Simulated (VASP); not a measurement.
Si, 4 atoms in the cell. It takes space group I-42m (No. 121, tetragonal). The conventional cell has a = 6.747 Å, b = 6.747 Å, c = 3.893 Å, α = 90.00°, β = 90.00°, γ = 90.00°. Within 3.1 Å of Si (site symmetry m) lie 4 Si at 2.38 to 2.41 Å.  This cell differs from its parent crystal: atoms displaced along a vibrational mode, the cell strained.

```yaml
Program: VASP 6.6.1
Task: single point
Functional: PBE
Potentials_or_basis: VASP PAW PBE potentials, release 64 (Si)
Cutoff: 520 eV
k_mesh: 10 × 10 × 10
Occupations: gaussian, width 0.05 eV
Spin: no spin polarisation
Dipole_correction: no
Further_INCAR_settings: ALGO = Normal; EDIFF = 1e-06; NBANDS = 16
```

Potentials or basis: VASP PAW PBE potentials, release 64 (Si).

Launch:

```sh
$ cat potpaw_PBE.64/Si/POTCAR > POTCAR
$ mpirun -np 1 vasp_std > vasp.out
```

Hardware: 1 thread of Intel Xeon 6975P-C, with other jobs on the host.

**Question.** Estimate the wall time of this run.

**Answer.** Run time: 2.4 min on 1 thread of Intel Xeon 6975P-C, with other jobs on the host, peak memory 0.29 GiB. Counts: scf iterations 13, k points 102.
